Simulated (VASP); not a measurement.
# Al (Fm-3m) in VASP: notebook

The runs below take Al through single point, relaxation of cell and atoms, with LDA.

Program: VASP 6.6.1. These are calculated values, not measurements. Logs are shortened: lines on timing, memory, paths and dates and some standing lists are left out, and cuts for length are marked.

## (1) The cell of the first run

The structure is cubic, space group Fm-3m (No. 225). The conventional cell has a = 3.983 Å, b = 3.983 Å, c = 3.983 Å, α = 90.00°, β = 90.00°, γ = 90.00°. Within 3.7 Å of Al (site symmetry m-3m) lie 12 Al at 2.82 Å.

## (2) Single point, LDA

Contents of INCAR:

```
SYSTEM = Al
  PREC = Accurate
  ENCUT = 520
  EDIFF = 1E-6
  ISMEAR = -1
  SIGMA = 0.08
  LREAL = .FALSE.
  LASPH = .TRUE.
  NELM = 100
  ALGO = Normal
  ISIF = 2
  LWAVE = .FALSE.
  LCHARG = .FALSE.
  NBANDS = 8
```

Contents of KPOINTS:

```
regular mesh
0
G
  19 19 19
  0 0 0
```

Contents of POSCAR:

```
Al
1.0
    0.0000000000      1.9915896829      1.9915896829
    1.9915896829      0.0000000000      1.9915896829
    1.9915896829      1.9915896829      0.0000000000
Al
1
Direct
    0.0000000000      0.0000000000      0.0000000000
```

Potentials or basis: VASP PAW LDA potentials, release 64 (Al).

Started as:

```sh
> cat potpaw_LDA.64/Al/POTCAR > POTCAR
> mpirun -np 1 vasp_std > vasp.out
```

OUTCAR:

```text
SYSTEM = Al
   PREC = Accurate
   ENCUT = 520
   EDIFF = 1E-6
   ISMEAR = -1
   LREAL = .FALSE.
   LASPH = .TRUE.
   NELM = 100
   ISIF = 2

 ion  position               nearest neighbor table
   1  0.000  0.000  0.000-

  LATTYP: Found a face centered cubic cell.
 ALAT       =     3.9831793658

  Lattice vectors:

 A1 = (   0.0000000000,   1.9915896829,   1.9915896829)
 A2 = (   1.9915896829,   0.0000000000,   1.9915896829)
 A3 = (   1.9915896829,   1.9915896829,   0.0000000000)

Analysis of symmetry for initial positions (statically):
=====================================================================
 Subroutine PRICEL returns:
 Original cell was already a primitive cell.

 Routine SETGRP: Setting up the symmetry group for a
 face centered cubic supercell.

 Subroutine GETGRP returns: Found 48 space group operations
 (whereof 48 operations were pure point group operations)
 out of a pool of 48 trial point group operations.

The static configuration has the point symmetry O_h .

Analysis of symmetry for dynamics (positions and initial velocities):
=====================================================================
 Subroutine PRICEL returns:
 Original cell was already a primitive cell.

 Routine SETGRP: Setting up the symmetry group for a
 face centered cubic supercell.

 Subroutine GETGRP returns: Found 48 space group operations
 (whereof 48 operations were pure point group operations)
 out of a pool of 48 trial point group operations.

The dynamic configuration has the point symmetry O_h .

 Subroutine INISYM returns: Found 48 space group operations
 (whereof 48 operations are pure point group operations),
 and found     1 'primitive' translations

----------------------------------------------------------------------------------------

                                     Primitive cell

  volume of cell :      15.7990

  direct lattice vectors                    reciprocal lattice vectors
     0.000000000  1.991589683  1.991589683    -0.251055729  0.251055729  0.251055729
     1.991589683  0.000000000  1.991589683     0.251055729 -0.251055729  0.251055729
     1.991589683  1.991589683  0.000000000     0.251055729  0.251055729 -0.251055729

  length of vectors
     2.816533140  2.816533140  2.816533140     0.434841278  0.434841278  0.434841278

  position of ions in fractional coordinates (direct lattice)
     0.000000000  0.000000000  0.000000000

  ion indices of the primitive-cell ions
   primitive index   ion index
                 1           1

----------------------------------------------------------------------------------------

 KPOINTS: regular mesh

Automatic generation of k-mesh.
 Grid dimensions read from file:
 generate k-points for:   19   19   19

 Generating k-lattice:

  Cartesian coordinates                     Fractional coordinates (reciprocal lattice)
    -0.013213459  0.013213459  0.013213459     0.052631579  0.000000000  0.000000000
     0.013213459 -0.013213459  0.013213459     0.000000000  0.052631579  0.000000000
     0.013213459  0.013213459 -0.013213459     0.000000000  0.000000000  0.052631579

  Length of vectors
     0.022886383  0.022886383  0.022886383

  Shift w.r.t. Gamma in fractional coordinates (k-lattice)
     0.000000000  0.000000000  0.000000000

 Subroutine IBZKPT returns following result:
 ===========================================

 Found    220 irreducible k-points:

 Following reciprocal coordinates:
            Coordinates               Weight
  0.000000  0.000000  0.000000      1.000000
  0.052632  0.000000  0.000000      8.000000
  0.105263  0.000000  0.000000      8.000000
  0.157895  0.000000  0.000000      8.000000
  0.210526  0.000000  0.000000      8.000000
  0.263158  0.000000  0.000000      8.000000
[... 16 lines left out ...]
 -0.315789  0.052632  0.000000     24.000000
 -0.263158  0.052632  0.000000     24.000000
 [... further k-points ...]
   k-points           NKPTS =    220   k-points in BZ     NKDIM =    220   number of bands    NBANDS=      8
   number of dos      NEDOS =    301   number of ions     NIONS =      1
   total plane-waves  NPLWV =  13824
   dimension x,y,z NGX =    24 NGY =   24 NGZ =   24
   dimension x,y,z NGXF=    48 NGYF=   48 NGZF=   48
   ions per type =               1
   NGX,Y,Z   is equivalent  to a cutoff of  14.17, 14.17, 14.17 a.u.
   NGXF,Y,Z  is equivalent  to a cutoff of  28.33, 28.33, 28.33 a.u.
 SYSTEM =  Al
   PREC   = accura    normal or accurate (medium, high low for compatibility)
   ISTART =      0    job   : 0-new  1-cont  2-samecut
   ICHARG =      2    charge: 1-file 2-atom 10-const
   ISPIN  =      1    spin polarized calculation?
   LNONCOLLINEAR =      F non collinear calculations
   LSORBIT =      F    spin-orbit coupling
   LASPH  =      T    aspherical Exc in radial PAW
   ENCUT  =  520.0 eV  38.22 Ry    6.18 a.u.   5.24  5.24  5.24*2*pi/ulx,y,z
   NELM   =    100;   NELMIN=  2; NELMDL= -5     # of ELM steps
   EDIFF  = 0.1E-05   stopping-criterion for ELM
   LREAL  =      F    real-space projection
   EDIFFG = 0.1E-04   stopping-criterion for IOM
   NSW    =      0    number of steps for IOM
   IBRION =     -1    ionic relax: 0-MD 1-quasi-New 2-CG
   NFREE  =      0    steps in history (QN), initial steepest desc. (CG)
   ISIF   =      2    stress and relaxation
   ISYM   =      2    0-nonsym 1-usesym 2-fastsym
   POTIM  = 0.5000    time-step for ionic-motion
   TEBEG  =    0.0;   TEEND  =   0.0 temperature during run
   PSTRESS=    0.0 pullay stress
   NELECT =       3.0000    total number of electrons
   NUPDOWN=      -1.0000    fix difference up-down
   EMIN   =  10.00;   EMAX   =-10.00  energy-range for DOS
   EFERMI =   0.00;   METHOD = LEGACY
   ISMEAR =    -1;   SIGMA  =   0.08  broadening in eV -4-tet -1-fermi 0-gaus
   EFERMI_NEDOS =   21; number of points for ismear=-14 and -15
   IALGO  =     38    algorithm
   IMIX   =      4    mixing-type and parameters
     AMIX     =   0.40;   BMIX     =  1.00
     AMIX_MAG =   1.60;   BMIX_MAG =  1.00
  volume/ion in A,a.u.               =      15.80       106.62
  Fermi-wavevector in a.u.,A,eV,Ry     =   0.940962  1.778160 12.046725  0.885409
  Thomas-Fermi vector in A             =   2.068426
   LORBIT       =      0    0 simple, 1 ext, 2 COOP (PROOUT), +10 PAW based schemes
   GGA     = CA    functional components
   LHFCALC =     F    Hartree Fock is set to
   AEXX    =    0.0000 exact exchange contribution
   IVDW    =     0    specifies the selected vdW correction
   LEPSILON=     F    determine dielectric tensor
   LRPA    =     F    only Hartree local field effects (RPA)
 non-spin polarized calculation
  energy-cutoff  :      520.00
  volume of cell :       15.80
 maximum number of plane-waves:       444
 NGX is ok and might be reduce to    24

 number of electron       3.0000000 magnetization

 Free energy of the ion-electron system (eV)
  ---------------------------------------------------
  ext. energy  EPLUGINS =         0.00000000
  ---------------------------------------------------
  free energy    TOTEN  =        -4.19237739 eV

  energy without entropy =       -4.18199377  energy(sigma->0) =       -4.18718558

 E-fermi :   8.2630     XC(G=0): -10.5054

 val. band max:        8.2524488607   @ k =  -0.4211   0.3684   0.0000
 cond. band min:       8.2998103469   @ k =  -0.3684   0.4211   0.1579
 fundamental gap:      0.0473614861
 Fermi energy:         8.2629570153

 k-point     1 :       0.0000    0.0000    0.0000
  band No.  band energies     occupation
      1      -3.1533      2.00000
      2      21.0571      0.00000
      3      21.0571      0.00000
      4      21.0571      0.00000
      5      22.7149      0.00000
      6      22.7149      0.00000
      7      22.7149      0.00000
      8      25.1800      0.00000

 k-point     2 :       0.0526    0.0000    0.0000
  band No.  band energies     occupation
      1      -3.0760      2.00000
      2      19.6669      0.00000
      3      20.7883      0.00000
      4      20.7883      0.00000
      5      23.1034      0.00000
      6      23.1034      0.00000
      7      23.2651      0.00000
      8      25.9713      0.00000

 k-point     3 :       0.1053    0.0000    0.0000
  band No.  band energies     occupation
      1      -2.8443      2.00000
      2      17.5434      0.00000
      3      20.3147      0.00000
      4      20.3147      0.00000
      5      23.3789      0.00000
      6      23.9127      0.00000
      7      23.9127      0.00000
      8      26.5767      0.00000

 k-point     4 :       0.1579    0.0000    0.0000
  band No.  band energies     occupation
      1      -2.4591      2.00000
      2      15.3811      0.00000
      3      19.8827      0.00000
      4      19.8827      0.00000
      5      23.2431      0.00000
      6      24.6072      0.00000
      7      24.6072      0.00000
      8      25.8250      0.00000

 k-point     5 :       0.2105    0.0000    0.0000
  band No.  band energies     occupation
      1      -1.9215      2.00000
      2      13.2778      0.00000
      3      19.5507      0.00000
      4      19.5507      0.00000
      5      23.0780      0.00000
      6      24.0108      0.00000
      7      24.0108      0.00000
      8      26.5403      0.00000

 k-point     6 :       0.2632    0.0000    0.0000
  band No.  band energies     occupation
      1      -1.2336      2.00000
      2      11.2664      0.00000
      3      19.3353      0.00000
      4      19.3353      0.00000
      5      22.9654      0.00000
      6      23.0499      0.00000
      7      23.0499      0.00000
      8      27.2707      0.00000

 k-point     7 :       0.3158    0.0000    0.0000
  band No.  band energies     occupation
      1      -0.3975      2.00000
      2       9.3631      0.00000
      3      19.2427      0.00000
      4      19.2427      0.00000
      5      22.1492      0.00000
      6      22.1492      0.00000
      7      22.9467      0.00000
      8      26.3430      0.00000

 k-point     8 :       0.3684    0.0000    0.0000
  band No.  band energies     occupation
      1       0.5840      2.00000
      2       7.5774      1.99962
      3      19.2756      0.00000
      4      19.2756      0.00000
      5      21.3571      0.00000
      6      21.3571      0.00000
      7      23.0446      0.00000
      8      25.4977      0.00000

 k-point     9 :       0.4211    0.0000    0.0000
  band No.  band energies     occupation
      1       1.7075      2.00000
      2       5.9164      2.00000
      3      19.4354      0.00000
      4      19.4354      0.00000
      5      20.6866      0.00000
      6      20.6866      0.00000
      7      23.2704      0.00000
      8      24.7572      0.00000

 k-point    10 :       0.4737    0.0000    0.0000
  band No.  band energies     occupation
      1       2.9639      2.00000
      2       4.3909      2.00000
      3      19.7219      0.00000
      4      19.7219      0.00000
      5      20.1437      0.00000
      6      20.1437      0.00000
      7      23.6241      0.00000
      8      24.1417      0.00000
[... 78 lines left out ...]
 k-point    18 :       0.4211    0.0526    0.0000
  band No.  band energies     occupation
      1       1.3839      2.00000
      2       6.5191      2.00000
      3      18.3127      0.00000
      4      19.3103      0.00000
      5      19.7383      0.00000
      6      22.0646      0.00000
      7      24.0410      0.00000
      8      25.5283      0.00000

 k-point    19 :       0.4737    0.0526    0.0000
  band No.  band energies     occupation
      1       2.5976      2.00000
      2       4.9472      2.00000
      3      18.5575      0.00000
      4      18.7235      0.00000
      5      19.9844      0.00000
      6      21.4816      0.00000
      7      24.3417      0.00000
      8      24.8869      0.00000

 k-point    20 :      -0.4737    0.0526    0.0000
  band No.  band energies     occupation
      1       3.4571      2.00000
      2       3.9980      2.00000
      3      18.2575      0.00000
      4      18.9321      0.00000
      5      20.3704      0.00000
      6      21.0238      0.00000
      7      24.3455      0.00000
      8      24.7900      0.00000

 k-point    21 :      -0.4211    0.0526    0.0000
  band No.  band energies     occupation
      1       2.1784      2.00000
      2       5.4558      2.00000
      3      17.9218      0.00000
      4      19.4363      0.00000
      5      20.6925      0.00000
      6      20.8868      0.00000
      7      23.9523      0.00000
      8      25.3428      0.00000

 k-point    22 :      -0.3684    0.0526    0.0000
  band No.  band energies     occupation
      1       1.0096      2.00000
      2       7.0720      2.00000
      3      17.7177      0.00000
      4      20.0686      0.00000
      5      20.4889      0.00000
      6      21.5295      0.00000
      7      23.6854      0.00000
      8      26.0142      0.00000

 k-point    23 :      -0.3158    0.0526    0.0000
  band No.  band energies     occupation
      1      -0.0192      2.00000
      2       8.8146      0.00202
      3      17.6452      0.00000
      4      20.4046      0.00000
      5      20.8336      0.00000
      6      22.2914      0.00000
      7      23.5471      0.00000
      8      26.7748      0.00000

 k-point    24 :      -0.2632    0.0526    0.0000
  band No.  band energies     occupation
      1      -0.9036      2.00000
      2      10.6761      0.00000
      3      17.7039      0.00000
      4      20.4490      0.00000
      5      21.7128      0.00000
      6      23.1436      0.00000
      7      23.5463      0.00000
      8      27.2807      0.00000

 [... further k-points ...]

------------------------ aborting loop because EDIFF is reached ----------------------------------------

  FORCE on cell =-STRESS in cart. coord.  units (eV):
  Direction    XX          YY          ZZ          XY          YZ          ZX
  --------------------------------------------------------------------------------------
  -------------------------------------------------------------------------------------
  Total        0.0094782      0.0094782      0.0094782     -0.0000000     -0.0000000     -0.0000000
  in kB        0.9611805      0.9611805      0.9611805     -0.0000000     -0.0000000     -0.0000000
  external PRESSURE =       0.9611805 kB  Pullay stress =       0.0000000 kB

 VOLUME and BASIS-vectors are now :
 -----------------------------------------------------------------------------
  energy-cutoff  :      520.00
  volume of cell :       15.80
      direct lattice vectors                 reciprocal lattice vectors
     0.000000000  1.991589683  1.991589683    -0.251055729  0.251055729  0.251055729
     1.991589683  0.000000000  1.991589683     0.251055729 -0.251055729  0.251055729
     1.991589683  1.991589683  0.000000000     0.251055729  0.251055729 -0.251055729

 POSITION                                       TOTAL-FORCE (eV/Angst)
 -----------------------------------------------------------------------------------
      0.00000      0.00000      0.00000         0.000000      0.000000      0.000000
 -----------------------------------------------------------------------------------
    total drift:                               -0.000000      0.000000     -0.000000

  FREE ENERGIE OF THE ION-ELECTRON SYSTEM (eV)
  ---------------------------------------------------
  free  energy   TOTEN  =        -4.1923773931 eV

  energy  without entropy=       -4.1819937698  energy(sigma->0) =       -4.18718558
```

Run time: 11 s. Hardware: 1 thread of AMD EPYC 9R45 (Zen 5), shared host; peak memory 0.1 GiB.

What came out:

* Free energy: -4.1924 eV
* Pressure: 0.1 GPa
* Band gap on the k mesh: zero (an odd number of electrons rules out a gap without spin polarisation)

[end of part 1 of 2]

The gap in the log of VASP goes by the Fermi energy; the results here count the filled bands.